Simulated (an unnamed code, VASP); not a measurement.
## Two plane-wave programs on Be

The input INCAR:

```
SYSTEM = Be
PREC     = Accurate       ! precision mode
ENCUT    = 520            ! plane-wave cutoff, eV
EDIFF    = 1E-7           ! SCF threshold, eV
ISMEAR   = 0              ! smearing method
SIGMA    = 0.15           ! smearing width, eV
LREAL    = .FALSE.        ! projectors in reciprocal space
LASPH    = .TRUE.         ! aspherical terms in the spheres
NELM     = 60             ! most SCF steps
ALGO     = Fast           ! electronic algorithm
ISIF     = 2              ! what is computed and relaxed
LWAVE    = .FALSE.        ! write WAVECAR
LCHARG   = .FALSE.        ! write CHGCAR
GGA      = PE             ! functional
IVDW     = 12             ! dispersion correction
NBANDS   = 9              ! bands
```

The input KPOINTS:

```
Automatic mesh
0
G
  24 24 12
  0 0 0
```

The input POSCAR:

```
Be
1.0
    2.1772195447      0.0000000000      0.0000000000
   -1.0886097724      1.8855274353      0.0000000000
    0.0000000000      0.0000000000      3.4416536304
Be
2
Direct
    0.3019449737      0.6666666667      0.2500000000
    0.6980550263      0.3333333333      0.7500000000
```

Input for the unnamed code:

```yaml
crystal:
  lattice:
    - [2.1772195447, 0.0, 0.0]
    - [-1.0886097724, 1.8855274353, 0.0]
    - [0.0, 0.0, 3.4416536304]
  atoms:
    - { symbol: Be, position: [0.3019449737, 0.6666666667, 0.25] }
    - { symbol: Be, position: [0.6980550263, 0.3333333333, 0.75] }
basis:
  ecutwfc: 520.0
kpoints:
  mp_grid: { grid: [24, 24, 12] }
hamiltonian:
  xc: pbe
  dispersion: d3bj
scf:
  occupations: { method: gaussian, width: 0.15 }
output:
  forces: true
  stress: true
  eigenvalues: true
```

Change from the starting cell: mode 4 frozen in at -0.070 Å, equal normal strain along x, y and z -0.0167.

Alike in both runs: task single point; functional PBE; dispersion D3(BJ); k mesh 24 × 24 × 12; occupations gaussian, width 0.15 eV; no spin polarisation.

```csv
,VASP,unnamed code
version,VASP 6.6.1,unnamed code
potentials or method,"VASP PAW PBE potentials, release 64 (Be)","scalar-relativistic, plane waves, PAW"
plane-wave cutoff (eV),520,520
valence electrons in the cell,4,4
```

VASP gave:

```
gap on the k mesh at the Fermi level (eV)                     : none
pressure (GPa)                                                : 8.0
traceless stress, the component that is largest in VASP (GPa) : 5.27
rms of the force components (eV/Å)                            : 0.335
```

Q: Estimate the unnamed code's values.

A: gap on the k mesh at the Fermi level (eV): none; pressure (GPa): 7.8; traceless stress, the component that is largest in VASP (GPa): 5.26; rms of the force components (eV/Å): 0.335.

Atom by atom the forces differ by 0.000 eV/Å (rms over components). A gap of «none» marks a metal or a gap that the smearing closes.

Time and hardware:

- unnamed code: 15 s of wall time on 1 thread of an Arm Neoverse V1, started by `dft run input.yaml --threads 1 --pin off --max-ram 2048MiB --backend cpu --events-out ev --progress --plain --runs-dir out`.

Each run was timed once on a host shared with other jobs, which can slow it. A run may also have computed things that aren't shown. The unnamed code was a development build. These times show the scale of the cost.
